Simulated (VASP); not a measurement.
# SiGe2 (Fm-3m) in VASP: a series of runs

The runs below take SiGe2 through single point, with LDA.

Program: VASP 6.6.1. These are calculated values, not measurements. Logs are shortened: lines on timing, memory, paths and dates and some standing lists are left out, and cuts for length are marked.

## 1. The cell of the first run

It takes space group Fm-3m (No. 225, cubic). Conventional cell: a = 5.989 Å, b = 5.989 Å, c = 5.989 Å, α = 90.00°, β = 90.00°, γ = 90.00°. Within 3.4 Å of Si (site symmetry m-3m) lie 8 Ge at 2.59 Å. Ge (site symmetry -43m) has 4 Si at 2.59 Å and 6 Ge at 2.99 Å within 3.4 Å.

## 2. Single point, LDA

Contents of INCAR:

```
ALGO = Normal
EDIFF = 1E-6
ENCUT = 500
GGA = CA
GGA_COMPAT = False
ISIF = 2
ISMEAR = 0
LASPH = True
LCHARG = False
LREAL = False
LWAVE = False
NBANDS = 23
NELM = 120
PREC = Accurate
SIGMA = 0.05
```

Contents of KPOINTS:

```
k-points
0
Gamma
  6 6 6
```

Contents of POSCAR:

```
SiGe2
1.0
    0.0000000000      2.9947158463      2.9947158463
    2.9947158463      0.0000000000      2.9947158463
    2.9947158463      2.9947158463      0.0000000000
Si Ge
1 2
Direct
    0.0000000000      0.0000000000      0.0000000000
    0.2500000000      0.2500000000      0.2500000000
    0.7500000000      0.7500000000      0.7500000000
```

Potentials or basis: VASP PAW LDA potentials, release 64 (Si, Ge_d).

Run with:

```
$ cat potpaw_LDA.64/Si/POTCAR potpaw_LDA.64/Ge_d/POTCAR > POTCAR
$ mpirun -np 1 vasp_std > vasp.out
```

OUTCAR:

```text
EDIFF = 1E-6
   ENCUT = 500
   GGA = CA
   ISIF = 2
   ISMEAR = 0
   LASPH = True
   LREAL = False
   NELM = 120
   PREC = Accurate

 ion  position               nearest neighbor table
   1  0.000  0.000  0.000-   3 2.59   3 2.59   3 2.59   2 2.59   3 2.59   2 2.59   2 2.59   2 2.59

   2  0.250  0.250  0.250-   1 2.59   1 2.59   1 2.59   1 2.59
   3  0.750  0.750  0.750-   1 2.59   1 2.59   1 2.59   1 2.59

  LATTYP: Found a face centered cubic cell.
 ALAT       =     5.9894316926

  Lattice vectors:

 A1 = (   0.0000000000,   2.9947158463,   2.9947158463)
 A2 = (   2.9947158463,   0.0000000000,   2.9947158463)
 A3 = (   2.9947158463,   2.9947158463,   0.0000000000)

Analysis of symmetry for initial positions (statically):
=====================================================================
 Subroutine PRICEL returns:
 Original cell was already a primitive cell.

 Routine SETGRP: Setting up the symmetry group for a
 face centered cubic supercell.

 Subroutine GETGRP returns: Found 48 space group operations
 (whereof 48 operations were pure point group operations)
 out of a pool of 48 trial point group operations.

The static configuration has the point symmetry O_h .

Analysis of symmetry for dynamics (positions and initial velocities):
=====================================================================
 Subroutine PRICEL returns:
 Original cell was already a primitive cell.

 Routine SETGRP: Setting up the symmetry group for a
 face centered cubic supercell.

 Subroutine GETGRP returns: Found 48 space group operations
 (whereof 48 operations were pure point group operations)
 out of a pool of 48 trial point group operations.

The dynamic configuration has the point symmetry O_h .

 Subroutine INISYM returns: Found 48 space group operations
 (whereof 48 operations are pure point group operations),
 and found     1 'primitive' translations

----------------------------------------------------------------------------------------

                                     Primitive cell

  volume of cell :      53.7152

[... 72 lines left out ...]
   PREC   = accura    normal or accurate (medium, high low for compatibility)
   ISTART =      0    job   : 0-new  1-cont  2-samecut
   ICHARG =      2    charge: 1-file 2-atom 10-const
   ISPIN  =      1    spin polarized calculation?
   LNONCOLLINEAR =      F non collinear calculations
   LSORBIT =      F    spin-orbit coupling
   LASPH  =      T    aspherical Exc in radial PAW
   ENCUT  =  500.0 eV  36.75 Ry    6.06 a.u.   7.72  7.72  7.72*2*pi/ulx,y,z
   NELM   =    120;   NELMIN=  2; NELMDL= -5     # of ELM steps
   EDIFF  = 0.1E-05   stopping-criterion for ELM
   LREAL  =      F    real-space projection
   EDIFFG = 0.1E-04   stopping-criterion for IOM
   NSW    =      0    number of steps for IOM
   IBRION =     -1    ionic relax: 0-MD 1-quasi-New 2-CG
   NFREE  =      0    steps in history (QN), initial steepest desc. (CG)
   ISIF   =      2    stress and relaxation
   ISYM   =      2    0-nonsym 1-usesym 2-fastsym
   POTIM  = 0.5000    time-step for ionic-motion
   TEBEG  =    0.0;   TEEND  =   0.0 temperature during run
   PSTRESS=    0.0 pullay stress
   NELECT =      32.0000    total number of electrons
   NUPDOWN=      -1.0000    fix difference up-down
   EMIN   =  10.00;   EMAX   =-10.00  energy-range for DOS
   EFERMI =   0.00;   METHOD = LEGACY
   ISMEAR =     0;   SIGMA  =   0.05  broadening in eV -4-tet -1-fermi 0-gaus
   EFERMI_NEDOS =   21; number of points for ismear=-14 and -15
   IALGO  =     38    algorithm
   IMIX   =      4    mixing-type and parameters
     AMIX     =   0.40;   BMIX     =  1.00
     AMIX_MAG =   1.60;   BMIX_MAG =  1.00
  volume/ion in A,a.u.               =      17.91       120.83
  Fermi-wavevector in a.u.,A,eV,Ry     =   1.377503  2.603103 25.817250  1.897514
  Thomas-Fermi vector in A             =   2.502650
   LORBIT       =      0    0 simple, 1 ext, 2 COOP (PROOUT), +10 PAW based schemes
   GGA     = CA    functional components
   LHFCALC =     F    Hartree Fock is set to
   AEXX    =    0.0000 exact exchange contribution
   IVDW    =     0    specifies the selected vdW correction
   LEPSILON=     F    determine dielectric tensor
   LRPA    =     F    only Hartree local field effects (RPA)
 non-spin polarized calculation
 Gauss-broadening in eV      SIGMA  =   0.05
  energy-cutoff  :      500.00
  volume of cell :       53.72
 maximum number of plane-waves:      1380
   NGX = 15   NGY = 15   NGZ = 15

 number of electron      32.0000032 magnetization

 Free energy of the ion-electron system (eV)
  ---------------------------------------------------
  ext. energy  EPLUGINS =         0.00000000
  ---------------------------------------------------
  free energy    TOTEN  =       -15.17385516 eV

  energy without entropy =      -15.17067893  energy(sigma->0) =      -15.17226705

 E-fermi :   7.0956     XC(G=0): -11.1779

 val. band max:        6.9104046380   @ k =   0.5000   0.3333   0.0000
 cond. band min:       7.0995286432   @ k =  -0.3333   0.1667   0.0000
 fundamental gap:      0.1891240052
 Fermi energy:         7.0956060692

 k-point     1 :       0.0000    0.0000    0.0000
  band No.  band energies     occupation
      1     -17.6744      2.00000
      2     -17.6744      2.00000
      3     -17.6456      2.00000
      4     -17.6456      2.00000
      5     -17.6456      2.00000
      6     -17.5786      2.00000
[... 405 lines left out ...]
     22      14.2401      0.00000
     23      16.7400      0.00000

------------------------ aborting loop because EDIFF is reached ----------------------------------------

  FORCE on cell =-STRESS in cart. coord.  units (eV):
  Direction    XX          YY          ZZ          XY          YZ          ZX
  --------------------------------------------------------------------------------------
  -------------------------------------------------------------------------------------
  Total        1.2141088      1.2141088      1.2141088      0.0000000      0.0000000     -0.0000000
  in kB       36.2135690     36.2135690     36.2135690      0.0000000      0.0000000     -0.0000000
  external PRESSURE =      36.2135690 kB  Pullay stress =       0.0000000 kB

 VOLUME and BASIS-vectors are now :
 -----------------------------------------------------------------------------
  energy-cutoff  :      500.00
  volume of cell :       53.72
      direct lattice vectors                 reciprocal lattice vectors
     0.000000000  2.994715846  2.994715846    -0.166960749  0.166960749  0.166960749
     2.994715846  0.000000000  2.994715846     0.166960749 -0.166960749  0.166960749
     2.994715846  2.994715846  0.000000000     0.166960749  0.166960749 -0.166960749

 POSITION                                       TOTAL-FORCE (eV/Angst)
 -----------------------------------------------------------------------------------
      0.00000      0.00000      0.00000        -0.000000     -0.000000     -0.000000
      1.49736      1.49736      1.49736        -0.000000     -0.000000      0.000000
      4.49207      4.49207      4.49207         0.000000      0.000000      0.000000
 -----------------------------------------------------------------------------------
    total drift:                               -0.000000     -0.000000      0.000000

  FREE ENERGIE OF THE ION-ELECTRON SYSTEM (eV)
  ---------------------------------------------------
  free  energy   TOTEN  =       -15.1738551613 eV

  energy  without entropy=      -15.1706789332  energy(sigma->0) =      -15.17226705
```

stdout:

```text
POSCAR found type information on POSCAR SiGe
 POSCAR found :  2 types and       3 ions
 scaLAPACK will be used
 LDA part: xc-table for (Slater(with rela. corr.)+CA(PZ))
 , standard interpolation
 POSCAR, INCAR and KPOINTS ok, starting setup
 FFT: planning ... GRIDC
 FFT: planning ... GRID_SOFT
 FFT: planning ... GRID
 WAVECAR not read
 entering main loop
```

Wall time 12 s (1 thread of Intel Xeon (Emerald Rapids), shared host); peak memory 0.15 GiB.

What came out:

* Free energy: -15.1739 eV
* Pressure: 3.6 GPa
* Band gap on the k mesh: zero (bands 16 and 17 overlap by 2.17 eV)

Levels at points of the mesh, in eV from the Fermi level:
```csv
k point,band 13,band 14,band 15,band 16,band 17,band 18,band 19,band 20
"(0.00, 0.00, 0.00)",-1.75,-1.75,-1.75,-1.04,-1.04,-1.04,-0.53,4.31
"(0.50, 0.00, 0.00)",-4.06,-2.94,-2.94,-0.80,-0.80,0.32,5.92,6.28
"(0.50, 0.50, 0.00)",-7.10,-5.04,-5.04,-1.34,4.57,4.57,5.87,7.05
```

Caveat: the cell stands under pressure.

(Continued in part 2 of 2.)

The gap in the log of VASP goes by the Fermi energy; the results here count the filled bands.